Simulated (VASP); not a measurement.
# Na (P6_3/mmc) in VASP: further runs

Runs on Na. Level: PBE. Tasks: single point.

Everything below comes from runs of VASP 6.6.1. Logs are shortened: lines on timing, memory, paths and dates and some standing lists are left out, and cuts for length are marked.

**1. The cell of the first run**

Symmetry: P6_3/mmc, No. 194, hexagonal system. Conventional cell: a = 3.749 Å, b = 3.749 Å, c = 12.180 Å, α = 90.00°, β = 90.00°, γ = 120.00°. Within 4.9 Å of Na (site symmetry -3m) lie 12 Na at 3.74 to 3.75 Å. Within 4.9 Å of Na (site symmetry -6m2) lie 12 Na at 3.74 to 3.75 Å.

This isn't the form of Na at room conditions, which is bcc.

**2. Single point, PBE (37.07 Å³/atom)**

Contents of INCAR:

```
ALGO = Normal ; EDIFF = 1E-7
ENCUT = 520 ; GGA = PE
ISIF = 2 ; ISMEAR = -1
LASPH = T ; LCHARG = T
LELF = T ; LREAL = F
LVHAR = T ; LWAVE = F
NBANDS = 22 ; NELM = 80
PREC = Accurate ; SIGMA = 0.1
```

Contents of KPOINTS:

```
k-points
0
Gamma
  11 11 3
```

Contents of POSCAR:

```
Na
1.0
    3.7492943413      0.0000000000      0.0000000000
   -1.8746471706      3.2469841458      0.0000000000
    0.0000000000      0.0000000000     12.1797285317
Na
4
Direct
    0.0000000000      0.0000000000      1.0000000000
    0.0000000000      0.0000000000      0.5000000000
    0.3333333333      0.6666666667      0.2500000000
    0.6666666667      0.3333333333      0.7500000000
```

Potentials or basis: VASP PAW PBE potentials, release 64 (Na_pv).

Run with:

```bash
> cat potpaw_PBE.64/Na_pv/POTCAR > POTCAR
> mpirun -np 1 vasp_std > vasp.out
```

OUTCAR:

```text
EDIFF = 1E-7
   ENCUT = 520
   GGA = PE
   ISIF = 2
   ISMEAR = -1
   LASPH = T
   LREAL = F
   NELM = 80
   PREC = Accurate

 ion  position               nearest neighbor table
   1  0.000  0.000  0.000-
   2  0.000  0.000  0.500-
   3  0.333  0.667  0.250-
   4  0.667  0.333  0.750-

  LATTYP: Found a hexagonal cell.
 ALAT       =     3.7492943413
 C/A-ratio  =     3.2485389044

  Lattice vectors:

 A1 = (   3.7492943413,   0.0000000000,   0.0000000000)
 A2 = (  -1.8746471706,   3.2469841458,   0.0000000000)
 A3 = (   0.0000000000,   0.0000000000,  12.1797285317)

Analysis of symmetry for initial positions (statically):
=====================================================================
 Subroutine PRICEL returns:
 Original cell was already a primitive cell.

 Routine SETGRP: Setting up the symmetry group for a
 hexagonal supercell.

 Subroutine GETGRP returns: Found 24 space group operations
 (whereof 12 operations were pure point group operations)
 out of a pool of 24 trial point group operations.

The static configuration has the point symmetry D_3d.
 The point group associated with its full space group is D_6h.

Analysis of symmetry for dynamics (positions and initial velocities):
=====================================================================
 Subroutine PRICEL returns:
 Original cell was already a primitive cell.

 Routine SETGRP: Setting up the symmetry group for a
 hexagonal supercell.

 Subroutine GETGRP returns: Found 24 space group operations
 (whereof 12 operations were pure point group operations)
 out of a pool of 24 trial point group operations.

The dynamic configuration has the point symmetry D_3d.
 The point group associated with its full space group is D_6h.

 Subroutine INISYM returns: Found 24 space group operations
 (whereof 12 operations are pure point group operations),
 and found     1 'primitive' translations

----------------------------------------------------------------------------------------

                                     Primitive cell

  volume of cell :     148.2748

  direct lattice vectors                    reciprocal lattice vectors
     3.749294341  0.000000000  0.000000000     0.266716856  0.153989049  0.000000000
    -1.874647171  3.246984146  0.000000000     0.000000000  0.307978098  0.000000000
     0.000000000  0.000000000 12.179728532     0.000000000  0.000000000  0.082103636

  length of vectors
     3.749294341  3.749294341 12.179728532     0.307978098  0.307978098  0.082103636

  position of ions in fractional coordinates (direct lattice)
     0.000000000  0.000000000  0.000000000
     0.000000000  0.000000000  0.500000000
     0.333333333  0.666666667  0.250000000
     0.666666667  0.333333333  0.750000000

  ion indices of the primitive-cell ions
   primitive index   ion index
                 1           1
                 2           2
                 3           3
                 4           4

----------------------------------------------------------------------------------------

 KPOINTS: k-points

Automatic generation of k-mesh.
 Grid dimensions read from file:
 generate k-points for:   11   11    3

 Generating k-lattice:

  Cartesian coordinates                     Fractional coordinates (reciprocal lattice)
     0.024246987  0.013999004  0.000000000     0.090909091  0.000000000  0.000000000
     0.000000000  0.027998009  0.000000000     0.000000000  0.090909091  0.000000000
     0.000000000  0.000000000  0.027367879     0.000000000  0.000000000  0.333333333

  Length of vectors
     0.027998009  0.027998009  0.027367879

  Shift w.r.t. Gamma in fractional coordinates (k-lattice)
     0.000000000  0.000000000  0.000000000

 Subroutine IBZKPT returns following result:
 ===========================================

 Found     32 irreducible k-points:

 Following reciprocal coordinates:
            Coordinates               Weight
  0.000000  0.000000  0.000000      1.000000
  0.090909 -0.000000  0.000000      6.000000
  0.181818 -0.000000  0.000000      6.000000
  0.272727  0.000000  0.000000      6.000000
  0.363636  0.000000  0.000000      6.000000
  0.454545  0.000000  0.000000      6.000000
[... 16 lines left out ...]
  0.090909  0.090909  0.333333     12.000000
  0.181818  0.090909  0.333333     24.000000
 [... further k-points ...]
   k-points           NKPTS =     32   k-points in BZ     NKDIM =     32   number of bands    NBANDS=     22
   number of dos      NEDOS =    301   number of ions     NIONS =      4
   total plane-waves  NPLWV =  75264
   dimension x,y,z NGX =    28 NGY =   28 NGZ =   96
   dimension x,y,z NGXF=    56 NGYF=   56 NGZF=  192
   ions per type =               4
   NGX,Y,Z   is equivalent  to a cutoff of  12.42, 12.42, 13.10 a.u.
   NGXF,Y,Z  is equivalent  to a cutoff of  24.83, 24.83, 26.21 a.u.
 SYSTEM =  unknown system
   PREC   = accura    normal or accurate (medium, high low for compatibility)
   ISTART =      0    job   : 0-new  1-cont  2-samecut
   ICHARG =      2    charge: 1-file 2-atom 10-const
   ISPIN  =      1    spin polarized calculation?
   LNONCOLLINEAR =      F non collinear calculations
   LSORBIT =      F    spin-orbit coupling
   LASPH  =      T    aspherical Exc in radial PAW
   ENCUT  =  520.0 eV  38.22 Ry    6.18 a.u.   6.97  6.97 22.65*2*pi/ulx,y,z
   NELM   =     80;   NELMIN=  2; NELMDL= -5     # of ELM steps
   EDIFF  = 0.1E-06   stopping-criterion for ELM
   LREAL  =      F    real-space projection
   EDIFFG = 0.1E-05   stopping-criterion for IOM
   NSW    =      0    number of steps for IOM
   IBRION =     -1    ionic relax: 0-MD 1-quasi-New 2-CG
   NFREE  =      0    steps in history (QN), initial steepest desc. (CG)
   ISIF   =      2    stress and relaxation
   ISYM   =      2    0-nonsym 1-usesym 2-fastsym
   POTIM  = 0.5000    time-step for ionic-motion
   TEBEG  =    0.0;   TEEND  =   0.0 temperature during run
   PSTRESS=    0.0 pullay stress
   NELECT =      28.0000    total number of electrons
   NUPDOWN=      -1.0000    fix difference up-down
   EMIN   =  10.00;   EMAX   =-10.00  energy-range for DOS
   EFERMI =   0.00;   METHOD = LEGACY
   ISMEAR =    -1;   SIGMA  =   0.10  broadening in eV -4-tet -1-fermi 0-gaus
   EFERMI_NEDOS =   21; number of points for ismear=-14 and -15
   IALGO  =     38    algorithm
   IMIX   =      4    mixing-type and parameters
     AMIX     =   0.40;   BMIX     =  1.00
     AMIX_MAG =   1.60;   BMIX_MAG =  1.00
  volume/ion in A,a.u.               =      37.07       250.15
  Fermi-wavevector in a.u.,A,eV,Ry     =   0.939230  1.774886 12.002408  0.882152
  Thomas-Fermi vector in A             =   2.066521
   LORBIT       =      0    0 simple, 1 ext, 2 COOP (PROOUT), +10 PAW based schemes
   GGA     = PE    functional components
   LHFCALC =     F    Hartree Fock is set to
   AEXX    =    0.0000 exact exchange contribution
   IVDW    =     0    specifies the selected vdW correction
   LEPSILON=     F    determine dielectric tensor
   LRPA    =     F    only Hartree local field effects (RPA)
 non-spin polarized calculation
  energy-cutoff  :      520.00
  volume of cell :      148.27
 maximum number of plane-waves:      4015
 NGX is ok and might be reduce to    28

 number of electron      27.9999987 magnetization

 Free energy of the ion-electron system (eV)
  ---------------------------------------------------
  ext. energy  EPLUGINS =         0.00000000
  ---------------------------------------------------
  free energy    TOTEN  =        -5.27116124 eV

  energy without entropy =       -5.20006039  energy(sigma->0) =       -5.23561082

 E-fermi :   0.3442     XC(G=0):  -6.5019

 val. band max:        0.3431575921   @ k =   0.1818  -0.0000   0.3333
 cond. band min:       0.3526530393   @ k =   0.2727   0.2727   0.3333
 fundamental gap:      0.0094954472
 Fermi energy:         0.3441540603

 k-point     1 :       0.0000    0.0000    0.0000
  band No.  band energies     occupation
      1     -24.6034      2.00000
      2     -24.5859      2.00000
      3     -24.5855      2.00000
      4     -24.5732      2.00000
      5     -24.5732      2.00000
      6     -24.5707      2.00000
[... 14 lines left out ...]
     21      10.3063      0.00000
     22      10.4852      0.00000

 k-point     2 :       0.0909   -0.0000    0.0000
  band No.  band energies     occupation
      1     -24.6024      2.00000
      2     -24.5862      2.00000
      3     -24.5858      2.00000
      4     -24.5752      2.00000
      5     -24.5738      2.00000
      6     -24.5722      2.00000
[... 14 lines left out ...]
     21       9.1900      0.00000
     22       9.2619      0.00000

 k-point     3 :       0.1818   -0.0000    0.0000
  band No.  band energies     occupation
      1     -24.5998      2.00000
      2     -24.5878      2.00000
      3     -24.5876      2.00000
      4     -24.5804      2.00000
      5     -24.5767      2.00000
      6     -24.5756      2.00000
[... 14 lines left out ...]
     21       7.2917      0.00000
     22       7.3710      0.00000

 k-point     4 :       0.2727    0.0000    0.0000
  band No.  band energies     occupation
      1     -24.5964      2.00000
      2     -24.5924      2.00000
      3     -24.5914      2.00000
      4     -24.5869      2.00000
      5     -24.5841      2.00000
      6     -24.5778      2.00000
[... 14 lines left out ...]
     21       6.8884      0.00000
     22       6.9207      0.00000

 k-point     5 :       0.3636    0.0000    0.0000
  band No.  band energies     occupation
      1     -24.5982      2.00000
      2     -24.5982      2.00000
      3     -24.5928      2.00000
      4     -24.5910      2.00000
      5     -24.5903      2.00000
      6     -24.5798      2.00000
[... 417 lines left out ...]
 k-point    22 :       0.4545    0.0000    0.3333
  band No.  band energies     occupation
      1     -24.6011      2.00000
      2     -24.6003      2.00000
      3     -24.5979      2.00000
      4     -24.5968      2.00000
      5     -24.5841      2.00000
      6     -24.5817      2.00000
[... 14 lines left out ...]
     21       5.3316      0.00000
     22       6.3617      0.00000

 k-point    23 :       0.0909    0.0909    0.3333
  band No.  band energies     occupation
      1     -24.5988      2.00000
      2     -24.5938      2.00000
      3     -24.5804      2.00000
      4     -24.5780      2.00000
      5     -24.5766      2.00000
      6     -24.5763      2.00000
[... 14 lines left out ...]
     21       7.8834      0.00000
     22       8.0166      0.00000

 k-point    24 :       0.1818    0.0909    0.3333
  band No.  band energies     occupation
      1     -24.5965      2.00000
      2     -24.5938      2.00000
      3     -24.5861      2.00000
      4     -24.5829      2.00000
      5     -24.5828      2.00000
      6     -24.5801      2.00000
[... 14 lines left out ...]
     21       6.7470      0.00000
     22       6.9213      0.00000

 [... further k-points ...]

------------------------ aborting loop because EDIFF is reached ----------------------------------------

  FORCE on cell =-STRESS in cart. coord.  units (eV):
  Direction    XX          YY          ZZ          XY          YZ          ZX
  --------------------------------------------------------------------------------------
  -------------------------------------------------------------------------------------
  Total       -0.0482806     -0.0482806      0.1491640     -0.0000000     -0.0000000      0.0000000
  in kB       -0.5216944     -0.5216944      1.6117856     -0.0000000     -0.0000000      0.0000000
  external PRESSURE =       0.1894656 kB  Pullay stress =       0.0000000 kB

 VOLUME and BASIS-vectors are now :
 -----------------------------------------------------------------------------
  energy-cutoff  :      520.00
  volume of cell :      148.27
      direct lattice vectors                 reciprocal lattice vectors
     3.749294341  0.000000000  0.000000000     0.266716856  0.153989049  0.000000000
    -1.874647171  3.246984146  0.000000000     0.000000000  0.307978098  0.000000000
     0.000000000  0.000000000 12.179728532     0.000000000  0.000000000  0.082103636

 POSITION                                       TOTAL-FORCE (eV/Angst)
 -----------------------------------------------------------------------------------
      0.00000      0.00000      0.00000         0.000000      0.000000      0.000000
      0.00000      0.00000      6.08986         0.000000      0.000000      0.000000
     -0.00000      2.16466      3.04493        -0.000000      0.000000     -0.000000
      1.87465      1.08233      9.13480         0.000000      0.000000      0.000000
 -----------------------------------------------------------------------------------
    total drift:                                0.000000     -0.000000      0.000000

  FREE ENERGIE OF THE ION-ELECTRON SYSTEM (eV)
  ---------------------------------------------------
  free  energy   TOTEN  =        -5.2711612384 eV

  energy  without entropy=       -5.2000603924  energy(sigma->0) =       -5.23561082
```

Run time: 34 s. Hardware: 1 thread of Intel Xeon 6975P-C (Granite Rapids), shared host; peak memory 0.27 GiB.

What came out:

```
Free energy            : -5.2712 eV
Pressure               : 0.0 GPa
Band gap on the k mesh : zero (bands 14 and 15 overlap by 3.40 eV)
```

Levels at points of the mesh, in eV from the Fermi level:
```csv
k point,band 13,band 14,band 15,band 16,band 17,band 18
"(0.00, 0.00, 0.00)",-3.29,-2.26,-2.26,0.56,0.98,5.56
```

**3. Single point, PBE (38.55 Å³/atom)**

This run uses another cell than the first one, of 38.55 Å³/atom.

Contents of INCAR:

```
PREC = Accurate
ENCUT = 520
EDIFF = 1E-7
ISMEAR = -1
SIGMA = 0.1
LREAL = False
LASPH = True
NELM = 60
ALGO = Normal
ISIF = 2
LWAVE = False
LCHARG = False
GGA = PE
NBANDS = 22
```

Contents of KPOINTS:

```
Automatic mesh
0
Gamma
  11 11 3
```

Contents of POSCAR:

```
Na
1.0
    3.7986328195      0.0000000000      0.0000000000
   -1.8993164098      3.2897125214      0.0000000000
    0.0000000000      0.0000000000     12.3400064979
Na
4
Direct
    0.0000000000      0.0000000000      1.0000000000
    0.0000000000      0.0000000000      0.5000000000
    0.3333333333      0.6666666667      0.2500000000
    0.6666666667      0.3333333333      0.7500000000
```

Potentials or basis: VASP PAW PBE potentials, release 64 (Na_pv).

Run with:

```bash
> cat potpaw_PBE.64/Na_pv/POTCAR > POTCAR
> mpirun -np 1 vasp_std > vasp.out
```

Run time: 36 s. Hardware: 1 thread of Intel Xeon 6975P-C (Granite Rapids), shared host; peak memory 0.28 GiB.

The run converged. Its results:

```
Free energy            : -5.2668 eV
Pressure               : -0.3 GPa
Band gap on the k mesh : zero (bands 14 and 15 overlap by 3.32 eV)
```

Stress tensor (GPa, compression positive):
```
-0.33  0.00  0.00
 0.00 -0.33  0.00
 0.00  0.00 -0.13
```

Levels at points of the mesh, in eV from the Fermi level:
| k point | band 11 | band 12 | band 13 | band 14 | band 15 | band 16 | band 17 | band 18 | band 19 | band 20 |
| --- | --- | --- | --- | --- | --- | --- | --- | --- | --- | --- |
| (0.00, 0.00, 0.00) | -24.94 | -24.94 | -3.21 | -2.20 | -2.20 | 0.56 | 0.94 | 5.43 | 5.44 | 9.74 |

(Continued in part 2 of 2.)

The gap in the log of VASP goes by the Fermi energy; the results here count the filled bands.